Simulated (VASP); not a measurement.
# Si in VASP: further runs, part 2 of 2

VASP 6.6.1. Earlier steps stand in the parts before.

## (4) Relaxation of the atoms, PBEsol

INCAR reads:

```
SYSTEM = Si
PREC = Accurate
ENCUT = 520
EDIFF = 1E-7
ISMEAR = -1
SIGMA = 0.02
LREAL = .False.
LASPH = .True.
NELM = 100
ALGO = Normal
ISIF = 2
LWAVE = .False.
LCHARG = .False.
LDIPOL = .True.
IDIPOL = 3
DIPOL = 0.5 0.5 0.500
GGA = PS
IBRION = 2
NSW = 32
EDIFFG = -0.01
```

KPOINTS reads:

```
regular mesh
0
Gamma
  7 7 1
  0 0 0
```

POSCAR reads:

```
Si
1.0
    3.8424174388      0.0000000000      0.0000000000
    0.0000000000      3.8424174388      0.0000000000
    0.0000000000      0.0000000000     17.3585000000
Si
2
Direct
    0.7500000000      0.0000000000      0.4662267899
    0.2500000000      0.0000000000      0.5337732101
```

Potentials or basis: VASP PAW PBE potentials, release 64 (Si).

Run with:

```
> cat potpaw_PBE.64/Si/POTCAR > POTCAR
> mpirun -np 1 vasp_std > vasp.out
```

OUTCAR:

```text
SYSTEM = Si
   PREC = Accurate
   ENCUT = 520
   EDIFF = 1E-7
   ISMEAR = -1
   LREAL = .False.
   LASPH = .True.
   NELM = 100
   ISIF = 2
   GGA = PS
   IBRION = 2
   NSW = 32
   EDIFFG = -0.01

 ion  position               nearest neighbor table
   1  0.750  0.000  0.466-   2 2.25   2 2.25
   2  0.250  0.000  0.534-   1 2.25   1 2.25

  LATTYP: Found a simple tetragonal cell.
 ALAT       =     3.8424174388
 C/A-ratio  =     4.5175986931

  Lattice vectors:

 A1 = (   3.8424174388,   0.0000000000,   0.0000000000)
 A2 = (   0.0000000000,   3.8424174388,   0.0000000000)
 A3 = (   0.0000000000,   0.0000000000,  17.3585000000)

Analysis of symmetry for initial positions (statically):
=====================================================================
 Subroutine PRICEL returns:
 Original cell was already a primitive cell.

 Routine SETGRP: Setting up the symmetry group for a
 simple tetragonal supercell.

 Subroutine GETGRP returns: Found  8 space group operations
 (whereof  4 operations were pure point group operations)
 out of a pool of 16 trial point group operations.

The static configuration has the point symmetry C_2h.
 The point group associated with its full space group is D_2h.

Analysis of symmetry for dynamics (positions and initial velocities):
=====================================================================
 Subroutine PRICEL returns:
 Original cell was already a primitive cell.

 Routine SETGRP: Setting up the symmetry group for a
 simple tetragonal supercell.

 Subroutine GETGRP returns: Found  8 space group operations
 (whereof  4 operations were pure point group operations)
 out of a pool of 16 trial point group operations.

The dynamic configuration has the point symmetry C_2h.
 The point group associated with its full space group is D_2h.

 Subroutine INISYM returns: Found  8 space group operations
 (whereof  4 operations are pure point group operations),
 and found     1 'primitive' translations

----------------------------------------------------------------------------------------

                                     Primitive cell

  volume of cell :     256.2839

  direct lattice vectors                    reciprocal lattice vectors
     3.842417439  0.000000000  0.000000000     0.260252827  0.000000000  0.000000000
     0.000000000  3.842417439  0.000000000     0.000000000  0.260252827  0.000000000
     0.000000000  0.000000000 17.358500000     0.000000000  0.000000000  0.057608664

  length of vectors
     3.842417439  3.842417439 17.358500000     0.260252827  0.260252827  0.057608664

  position of ions in fractional coordinates (direct lattice)
     0.750000000  0.000000000  0.466226790
     0.250000000  0.000000000  0.533773210

[... 107 lines left out ...]

--------------------------------------- Ionic step        1  -------------------------------------------

 number of electron       8.0000000 magnetization

 Free energy of the ion-electron system (eV)
  ---------------------------------------------------
  ext. energy  EPLUGINS =         0.00000000
  ---------------------------------------------------
  free energy    TOTEN  =        -8.31721613 eV

  energy without entropy =       -8.31100775  energy(sigma->0) =       -8.31411194

------------------------ aborting loop because EDIFF is reached ----------------------------------------

  FORCE on cell =-STRESS in cart. coord.  units (eV):
  Direction    XX          YY          ZZ          XY          YZ          ZX
  --------------------------------------------------------------------------------------
  -------------------------------------------------------------------------------------
  Total       -0.2854640     -2.2997509      0.0100922      0.0000000      0.0000000      0.0000000
  in kB       -1.7845993    -14.3770606      0.0630922      0.0000000      0.0000000      0.0000000
  external PRESSURE =      -5.3661892 kB  Pullay stress =       0.0000000 kB

 VOLUME and BASIS-vectors are now :
 -----------------------------------------------------------------------------
  energy-cutoff  :      520.00
  volume of cell :      256.28
      direct lattice vectors                 reciprocal lattice vectors
     3.842417439  0.000000000  0.000000000     0.260252827  0.000000000  0.000000000
     0.000000000  3.842417439  0.000000000     0.000000000  0.260252827  0.000000000
     0.000000000  0.000000000 17.358500000     0.000000000  0.000000000  0.057608664

 POSITION                                       TOTAL-FORCE (eV/Angst)
 -----------------------------------------------------------------------------------
      2.88181      0.00000      8.09300        -0.000000      0.000000     -0.010862
      0.96060      0.00000      9.26550         0.000000      0.000000      0.010862
 -----------------------------------------------------------------------------------
    total drift:                                0.000000     -0.000000     -0.000000

  FREE ENERGIE OF THE ION-ELECTRON SYSTEM (eV)
  ---------------------------------------------------
  free  energy   TOTEN  =        -8.3172161273 eV

  energy  without entropy=       -8.3110077467  energy(sigma->0) =       -8.31411194

--------------------------------------- Ionic step        2  -------------------------------------------

 number of electron       8.0000000 magnetization

 dipolmoment           0.000000      0.000000     -0.000000 electrons x Angstroem

 Free energy of the ion-electron system (eV)
  ---------------------------------------------------
  ext. energy  EPLUGINS =         0.00000000
  ---------------------------------------------------
  free energy    TOTEN  =        -8.31722430 eV

  energy without entropy =       -8.31097568  energy(sigma->0) =       -8.31409999

 E-fermi :  -3.0591     XC(G=0):  -2.4713

 val. band max:       -3.0742775531   @ k =   0.2857   0.1429   0.0000
 cond. band min:      -3.0491300560   @ k =   0.4286   0.4286   0.0000
 fundamental gap:      0.0251474971
 Fermi energy:        -3.0590718825

 k-point     1 :       0.0000    0.0000    0.0000
  band No.  band energies     occupation
      1     -12.8948      2.00000
      2      -6.7426      2.00000
      3      -4.8227      2.00000
      4      -2.8030      0.00001
      5      -2.1831      0.00000
      6      -1.3099      0.00000
      7       1.4388      0.00000
      8       1.5068      0.00000
[... 155 lines left out ...]
 k-point    16 :       0.4286    0.4286    0.0000
  band No.  band energies     occupation
      1     -10.6822      2.00000
      2      -9.4073      2.00000
      3      -4.2510      2.00000
      4      -4.0550      2.00000
      5      -3.0491      0.75645
      6      -3.0329      0.42545
      7       2.0448      0.00000
      8       2.3175      0.00000

------------------------ aborting loop because EDIFF is reached ----------------------------------------

 vacuum level on the upper side and lower side of the slab       (xc-potential included)        -0.071        -0.071

  FORCE on cell =-STRESS in cart. coord.  units (eV):
  Direction    XX          YY          ZZ          XY          YZ          ZX
  --------------------------------------------------------------------------------------
  -------------------------------------------------------------------------------------
  Total       -0.2954617     -2.3006675      0.0036956      0.0000000      0.0000000     -0.0000000
  in kB       -1.8471005    -14.3827905      0.0231034      0.0000000      0.0000000     -0.0000000
  external PRESSURE =      -5.4022625 kB  Pullay stress =       0.0000000 kB

 VOLUME and BASIS-vectors are now :
 -----------------------------------------------------------------------------
  energy-cutoff  :      520.00
  volume of cell :      256.28
      direct lattice vectors                 reciprocal lattice vectors
     3.842417439  0.000000000  0.000000000     0.260252827  0.000000000  0.000000000
     0.000000000  3.842417439  0.000000000     0.000000000  0.260252827  0.000000000
     0.000000000  0.000000000 17.358500000     0.000000000  0.000000000  0.057608664

 POSITION                                       TOTAL-FORCE (eV/Angst)
 -----------------------------------------------------------------------------------
      2.88181      0.00000      8.09247         0.000000      0.000000     -0.005393
      0.96060      0.00000      9.26603         0.000000     -0.000000      0.005393
 -----------------------------------------------------------------------------------
    total drift:                               -0.000000     -0.000000     -0.000000

  FREE ENERGIE OF THE ION-ELECTRON SYSTEM (eV)
  ---------------------------------------------------
  free  energy   TOTEN  =        -8.3172243046 eV

  energy  without entropy=       -8.3109756779  energy(sigma->0) =       -8.31409999

 reached required accuracy - stopping structural energy minimisation

 vacuum level on the upper side and lower side of the slab         1.575         1.575
```

Wall time 43 s (1 thread of AMD EPYC 9R45 (Zen 5), shared host); peak memory 0.32 GiB.

What came out:

```yaml
Free_energy: -8.3172 eV
Energy_gained_by_relaxing: 0.0 meV/atom
Ionic_steps: 2
Largest_force_after_relaxing: 0.005 eV/Å
Band_gap_on_the_k_mesh: zero (bands 4 and 5 overlap by 0.51 eV)
```

Forces on the atoms (eV/Å):
```
Si   0.000  0.000 -0.005
Si   0.000  0.000  0.005
```

Final structure:
```
CELL_PARAMETERS angstrom
3.84242 0.00000 0.00000
0.00000 3.84242 0.00000
0.00000 0.00000 17.35850
ATOMIC_POSITIONS crystal
Si 0.75000 0.00000 0.46620
Si 0.25000 0.00000 0.53380
```

Levels at points of the mesh, in eV from the Fermi level:
| k point | band 1 | band 2 | band 3 | band 4 | band 5 | band 6 | band 7 | band 8 |
| --- | --- | --- | --- | --- | --- | --- | --- | --- |
| (0.00, 0.00, 0.00) | -9.84 | -3.68 | -1.76 | 0.26 | 0.88 | 1.75 | 4.50 | 4.57 |

Caveat: the PAW data sets were made with another functional, which shifts forces and pressure a little.

## (5) Relaxation of the atoms, PBEsol

INCAR reads:

```
PREC = Accurate
ENCUT = 520
EDIFF = 1E-7
ISMEAR = -1
SIGMA = 0.02
LREAL = F
LASPH = T
NELM = 80
ALGO = Normal
ISIF = 2
LWAVE = F
LCHARG = F
LDIPOL = T
IDIPOL = 3
DIPOL = 0.5 0.5 0.500
GGA = PS
IBRION = 2
NSW = 32
EDIFFG = -0.1
```

KPOINTS reads:

```
Automatic mesh
0
Gamma
  7 7 1
```

POSCAR is that of step 4.

Run with:

```
> cat potpaw_PBE.64/Si/POTCAR > POTCAR
> mpirun -np 1 vasp_std > vasp.out
```

Wall time 33 s (1 thread of AMD EPYC 9R45 (Zen 5), shared host); peak memory 0.31 GiB.

It converged, with:

- Free energy: -8.3172 eV
- Largest force after relaxing: 0.011 eV/Å
- Band gap on the k mesh: zero (bands 4 and 5 overlap by 0.50 eV)

Forces on the atoms (eV/Å):
```
Si   0.000  0.000 -0.011
Si   0.000  0.000  0.011
```

Final structure:
```yaml
crystal:
  lattice:
    - [3.84242, 0.00000, 0.00000]
    - [0.00000, 3.84242, 0.00000]
    - [0.00000, 0.00000, 17.35850]
  atoms:
    - { symbol: Si, position: [0.75000, 0.00000, 0.46623] }
    - { symbol: Si, position: [0.25000, 0.00000, 0.53377] }
```

Levels at points of the mesh, in eV from the Fermi level:
| k point | band 2 | band 3 | band 4 | band 5 | band 6 | band 7 |
| --- | --- | --- | --- | --- | --- | --- |
| (0.00, 0.00, 0.00) | -3.68 | -1.77 | 0.25 | 0.88 | 1.75 | 4.50 |

Caveat: the relaxation stopped at its first step, so nothing moved; the PAW data sets were made with another functional, which shifts forces and pressure a little.

The gap in the log of VASP goes by the Fermi energy; the results here count the filled bands.